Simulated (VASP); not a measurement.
# TiCo (R-3m) in VASP: single point with r2SCAN

Aim: the single point of TiCo with r2SCAN.

All numbers are computed with VASP 6.6.1; they aren't measurements. Logs are shortened: lines on timing, memory, paths and dates and some standing lists are left out, and cuts for length are marked.

### Step 1. The cell of the first run

It takes space group R-3m (No. 166, trigonal). Conventional cell: a = 2.849 Å, b = 2.849 Å, c = 11.604 Å, α = 90.00°, β = 90.00°, γ = 120.00°. Co (site symmetry -3m) has 6 Ti at 2.54 Å and 6 Co at 2.85 Å within 3.4 Å. Within 3.4 Å of Ti (site symmetry -3m) lie 6 Co at 2.54 Å and 6 Ti at 2.85 Å.

### Step 2. Single point, r2SCAN, collinear spin, ferrimagnetic start

File POSCAR:

```
TiCo
1.0
   -1.5616395822     -1.5616395822     -3.5762512557
   -1.5616395822     -3.5762512557     -1.5616395822
   -3.5762512557     -1.5616395822     -1.5616395822
Co Ti
1 1
Direct
    0.0000000000      0.0000000000      1.0000000000
    0.5000000000      0.5000000000      0.5000000000
```

File INCAR.step1:

```
ALGO     = Normal         # electronic algorithm
EDIFF    = 1E-4           # SCF threshold, eV
ENCUT    = 520            # plane-wave cutoff, eV
GGA      = PE             # functional
ISMEAR   = 0              # smearing method
ISPIN    = 2              # spin polarisation
KPAR     = 4            
LASPH    = T              # aspherical terms in the spheres
LCHARG   = F              # write CHGCAR
LMAXMIX  = 4              # l up to which the mixer works
LREAL    = F              # projectors in reciprocal space
LWAVE    = T              # write WAVECAR
MAGMOM   = 1.85 -0.27     # initial moments
NBANDS   = 22             # bands
NELM     = 150            # most SCF steps
PREC     = Accurate       # precision mode
SIGMA    = 0.1            # smearing width, eV
```

File INCAR.step2:

```
ALGO     = Normal         # electronic algorithm
EDIFF    = 1E-6           # SCF threshold, eV
ENCUT    = 520            # plane-wave cutoff, eV
ISIF     = 2              # what is computed and relaxed
ISMEAR   = 0              # smearing method
ISPIN    = 2              # spin polarisation
ISTART   = 1            
KPAR     = 4            
LASPH    = T              # aspherical terms in the spheres
LCHARG   = F              # write CHGCAR
LMAXMIX  = 4              # l up to which the mixer works
LMIXTAU  = T            
LORBIT   = 11             # projections on sites
LREAL    = F              # projectors in reciprocal space
LWAVE    = F              # write WAVECAR
MAGMOM   = 1.85 -0.27     # initial moments
METAGGA  = R2SCAN         # meta-GGA
NBANDS   = 22             # bands
NELM     = 150            # most SCF steps
PREC     = Accurate       # precision mode
SIGMA    = 0.1            # smearing width, eV
```

File KPOINTS:

```
k-points
0
Gamma
  18 18 18
```

Potentials or basis: VASP PAW PBE potentials, release 64 (Co, Ti_sv).

The run is started by

```bash
$ cat potpaw_PBE.64/Co/POTCAR potpaw_PBE.64/Ti_sv/POTCAR > POTCAR
$ cp INCAR.step1 INCAR
$ mpirun -np 4 vasp_std > vasp.out
$ cp INCAR.step2 INCAR
$ mpirun -np 4 vasp_std > vasp.out
```

OUTCAR:

```text
EDIFF = 1E-6
   ENCUT = 520
   ISIF = 2
   ISMEAR = 0
   ISPIN = 2
   ISTART = 1
   LASPH = T
   LORBIT = 11
   LREAL = F
   METAGGA = R2SCAN
   NELM = 150
   PREC = Accurate

 ion  position               nearest neighbor table
   1  0.000  0.000  0.000-   2 2.54   2 2.54   2 2.54   2 2.54   2 2.54   2 2.54
   2  0.500  0.500  0.500-   1 2.54   1 2.54   1 2.54   1 2.54   1 2.54   1 2.54

  LATTYP: Found a trigonal (rhomboedric) cell.
 ALAT       =     4.2032141765
 COS(alpha) =     0.7702689742

  Lattice vectors:

 A1 = (  -1.5616395822,  -1.5616395822,  -3.5762512557)
 A2 = (  -1.5616395822,  -3.5762512557,  -1.5616395822)
 A3 = (  -3.5762512557,  -1.5616395822,  -1.5616395822)

Analysis of symmetry for initial positions (statically):
=====================================================================
 Subroutine PRICEL returns:
 Original cell was already a primitive cell.

 Routine SETGRP: Setting up the symmetry group for a
 trigonal (rhombohedral) supercell.

 Subroutine GETGRP returns: Found 12 space group operations
 (whereof 12 operations were pure point group operations)
 out of a pool of 12 trial point group operations.

The static configuration has the point symmetry D_3d.

Analysis of symmetry for dynamics (positions and initial velocities):
=====================================================================
 Subroutine PRICEL returns:
 Original cell was already a primitive cell.

 Routine SETGRP: Setting up the symmetry group for a
 trigonal (rhombohedral) supercell.

 Subroutine GETGRP returns: Found 12 space group operations
 (whereof 12 operations were pure point group operations)
 out of a pool of 12 trial point group operations.

The dynamic configuration has the point symmetry D_3d.

Analysis of structural, dynamic, and magnetic symmetry:
=====================================================================
 Subroutine PRICEL returns:
 Original cell was already a primitive cell.

 Routine SETGRP: Setting up the symmetry group for a
 trigonal (rhombohedral) supercell.

 Subroutine GETGRP returns: Found 12 space group operations
 (whereof 12 operations were pure point group operations)
 out of a pool of 12 trial point group operations.

The overall configuration has the point symmetry D_3d.

 Subroutine INISYM returns: Found 12 space group operations
 (whereof 12 operations are pure point group operations),
 and found     1 'primitive' translations

----------------------------------------------------------------------------------------

                                     Primitive cell

  volume of cell :      27.1911

  direct lattice vectors                    reciprocal lattice vectors
    -1.561639582 -1.561639582 -3.576251256     0.115703128  0.115703128 -0.380670448
    -1.561639582 -3.576251256 -1.561639582     0.115703128 -0.380670448  0.115703128
    -3.576251256 -1.561639582 -1.561639582    -0.380670448  0.115703128  0.115703128

  length of vectors
     4.203214176  4.203214176  4.203214176     0.414348184  0.414348184  0.414348184

  position of ions in fractional coordinates (direct lattice)
     0.000000000  0.000000000  0.000000000
     0.500000000  0.500000000  0.500000000

  ion indices of the primitive-cell ions
   primitive index   ion index
                 1           1
                 2           2

----------------------------------------------------------------------------------------

 KPOINTS: k-points

Automatic generation of k-mesh.
 Grid dimensions read from file:
 generate k-points for:   18   18   18

 Generating k-lattice:

  Cartesian coordinates                     Fractional coordinates (reciprocal lattice)
     0.006427952  0.006427952 -0.021148358     0.055555556  0.000000000  0.000000000
     0.006427952 -0.021148358  0.006427952     0.000000000  0.055555556  0.000000000
    -0.021148358  0.006427952  0.006427952     0.000000000  0.000000000  0.055555556

  Length of vectors
     0.023019344  0.023019344  0.023019344

  Shift w.r.t. Gamma in fractional coordinates (k-lattice)
     0.000000000  0.000000000  0.000000000

 Subroutine IBZKPT returns following result:
 ===========================================

 Found    580 irreducible k-points:

 Following reciprocal coordinates:
            Coordinates               Weight
  0.000000  0.000000  0.000000      1.000000
  0.055556  0.000000  0.000000      6.000000
  0.111111  0.000000  0.000000      6.000000
  0.166667  0.000000  0.000000      6.000000
  0.222222  0.000000  0.000000      6.000000
  0.277778  0.000000  0.000000      6.000000
[... 16 lines left out ...]
 -0.277778  0.055556  0.000000     12.000000
 -0.222222  0.055556  0.000000     12.000000
 [... further k-points ...]
   k-points           NKPTS =    580   k-points in BZ     NKDIM =    580   number of bands    NBANDS=     22
   number of dos      NEDOS =    301   number of ions     NIONS =      2
   total plane-waves  NPLWV =  32768
   dimension x,y,z NGX =    32 NGY =   32 NGZ =   32
   dimension x,y,z NGXF=    64 NGYF=   64 NGZF=   64
   ions per type =               1   1
   NGX,Y,Z   is equivalent  to a cutoff of  12.66, 12.66, 12.66 a.u.
   NGXF,Y,Z  is equivalent  to a cutoff of  25.31, 25.31, 25.31 a.u.
 SYSTEM =  unknown system
   PREC   = accura    normal or accurate (medium, high low for compatibility)
   ISTART =      1    job   : 0-new  1-cont  2-samecut
   ICHARG =      0    charge: 1-file 2-atom 10-const
   ISPIN  =      2    spin polarized calculation?
   LNONCOLLINEAR =      F non collinear calculations
   LSORBIT =      F    spin-orbit coupling
   LASPH  =      T    aspherical Exc in radial PAW
   ENCUT  =  520.0 eV  38.22 Ry    6.18 a.u.   7.82  7.82  7.82*2*pi/ulx,y,z
   NELM   =    150;   NELMIN=  2; NELMDL=  0     # of ELM steps
   EDIFF  = 0.1E-05   stopping-criterion for ELM
   LREAL  =      F    real-space projection
   EDIFFG = 0.1E-04   stopping-criterion for IOM
   NSW    =      0    number of steps for IOM
   IBRION =     -1    ionic relax: 0-MD 1-quasi-New 2-CG
   NFREE  =      0    steps in history (QN), initial steepest desc. (CG)
   ISIF   =      2    stress and relaxation
   ISYM   =      2    0-nonsym 1-usesym 2-fastsym
   POTIM  = 0.5000    time-step for ionic-motion
   TEBEG  =    0.0;   TEEND  =   0.0 temperature during run
   PSTRESS=    0.0 pullay stress
   NELECT =      21.0000    total number of electrons
   NUPDOWN=      -1.0000    fix difference up-down
   EMIN   =  10.00;   EMAX   =-10.00  energy-range for DOS
   EFERMI =   0.00;   METHOD = LEGACY
   ISMEAR =     0;   SIGMA  =   0.10  broadening in eV -4-tet -1-fermi 0-gaus
   EFERMI_NEDOS =   21; number of points for ismear=-14 and -15
   IALGO  =     38    algorithm
   IMIX   =      4    mixing-type and parameters
     AMIX     =   0.40;   BMIX     =  1.00
     AMIX_MAG =   1.60;   BMIX_MAG =  1.00
  volume/ion in A,a.u.               =      13.60        91.75
  Fermi-wavevector in a.u.,A,eV,Ry     =   1.502008  2.838384 30.695125  2.256028
  Thomas-Fermi vector in A             =   2.613305
   LORBIT       =     11    0 simple, 1 ext, 2 COOP (PROOUT), +10 PAW based schemes
   METAGGA = R2SCAN    functional components
   LHFCALC =     F    Hartree Fock is set to
   AEXX    =    0.0000 exact exchange contribution
   IVDW    =     0    specifies the selected vdW correction
   LEPSILON=     F    determine dielectric tensor
   LRPA    =     F    only Hartree local field effects (RPA)
 spin polarized calculation
 Gauss-broadening in eV      SIGMA  =   0.10
  energy-cutoff  :      520.00
  volume of cell :       27.19
 maximum number of plane-waves:       745
   NGX = 15   NGY = 15   NGZ = 15

 number of electron      21.0000004 magnetization       0.7670868

 Free energy of the ion-electron system (eV)
  ---------------------------------------------------
  ext. energy  EPLUGINS =         0.00000000
  ---------------------------------------------------
  free energy    TOTEN  =       -26.15205648 eV

  energy without entropy =      -26.14554444  energy(sigma->0) =      -26.14880046

 E-fermi :   9.5326     XC(G=0): -13.4695

 val. band max:        9.5325835567   @ k =   0.3333   0.0000   0.0000
 cond. band min:       9.5328187620   @ k =   0.2222   0.2222   0.1111
 fundamental gap:      0.0002352054
 Fermi energy:         9.5326064590

 spin component 1

 k-point     1 :       0.0000    0.0000    0.0000
  band No.  band energies     occupation
      1     -49.5280      1.00000
      2     -24.8115      1.00000
      3     -24.3627      1.00000
      4     -24.3627      1.00000
      5       1.7619      1.00000
      6       5.2530      1.00000
[... 14 lines left out ...]
     21      28.8882      0.00000
     22      32.4286      0.00000
[... 552 lines left out ...]
  band No.  band energies     occupation
      1     -49.4723      1.00000
      2     -24.7661      1.00000
      3     -24.6964      1.00000
      4     -24.4450      1.00000
      5       3.5568      1.00000
      6       6.0029      1.00000
[... 14 lines left out ...]
     21      27.6940      0.00000
     22      28.6458      0.00000

 [... further k-points ...]

 spin component 2

 k-point     1 :       0.0000    0.0000    0.0000
  band No.  band energies     occupation
      1     -49.8232      1.00000
      2     -25.0931      1.00000
      3     -24.6630      1.00000
      4     -24.6630      1.00000
      5       1.4393      1.00000
      6       5.9522      1.00000
[... 14 lines left out ...]
     21      28.7094      0.00000
     22      32.6477      0.00000
[... 552 lines left out ...]
  band No.  band energies     occupation
      1     -49.7663      1.00000
      2     -25.0465      1.00000
      3     -25.0029      1.00000
      4     -24.7467      1.00000
      5       3.2714      1.00000
      6       7.0160      1.00000
[... 14 lines left out ...]
     21      27.6187      0.00000
     22      28.6829      0.00000

 [... further k-points ...]

------------------------ aborting loop because EDIFF is reached ----------------------------------------

  FORCE on cell =-STRESS in cart. coord.  units (eV):
  Direction    XX          YY          ZZ          XY          YZ          ZX
  --------------------------------------------------------------------------------------
  -------------------------------------------------------------------------------------
  Total        0.0300382      0.0300382      0.0300382     -0.0393106     -0.0393106     -0.0393106
  in kB        1.7699376      1.7699376      1.7699376     -2.3162932     -2.3162932     -2.3162932
  external PRESSURE =       1.7699376 kB  Pullay stress =       0.0000000 kB

 VOLUME and BASIS-vectors are now :
 -----------------------------------------------------------------------------
  energy-cutoff  :      520.00
  volume of cell :       27.19
      direct lattice vectors                 reciprocal lattice vectors
    -1.561639582 -1.561639582 -3.576251256     0.115703128  0.115703128 -0.380670448
    -1.561639582 -3.576251256 -1.561639582     0.115703128 -0.380670448  0.115703128
    -3.576251256 -1.561639582 -1.561639582    -0.380670448  0.115703128  0.115703128

 POSITION                                       TOTAL-FORCE (eV/Angst)
 -----------------------------------------------------------------------------------
      0.00000      0.00000      0.00000        -0.000000     -0.000000      0.000000
     -3.34977     -3.34977     -3.34977         0.000000      0.000000     -0.000000
 -----------------------------------------------------------------------------------
    total drift:                                0.000000     -0.000000      0.000000

  FREE ENERGIE OF THE ION-ELECTRON SYSTEM (eV)
  ---------------------------------------------------
  free  energy   TOTEN  =       -26.1520564804 eV

  energy  without entropy=      -26.1455444351  energy(sigma->0) =      -26.14880046

 total charge

# of ion       s       p       d       tot
------------------------------------------
    1        0.515   0.477   7.291   8.283
    2        2.265   6.178   1.883  10.326
--------------------------------------------------
tot          2.780   6.655   9.174  18.609

 magnetization (x)

# of ion       s       p       d       tot
------------------------------------------
    1        0.009  -0.014   1.192   1.188
    2       -0.005  -0.029  -0.239  -0.273
--------------------------------------------------
tot          0.004  -0.042   0.953   0.914
```

Wall time 39 min (4 MPI ranks of Oxide Virtual Turin-like, shared host); peak memory 0.63 GiB.

Results:

```
Free energy                                           : -26.1521 eV
Pressure                                              : 0.2 GPa
Net moment                                            : 0.77 μB per cell
Site moments                                          : Co +1.19; Ti -0.27 μB
Valence electrons inside the program's atomic spheres : Co 8.28; Ti 10.33
```

Caveat: the PAW data sets were made with another functional, which shifts forces and pressure a little.
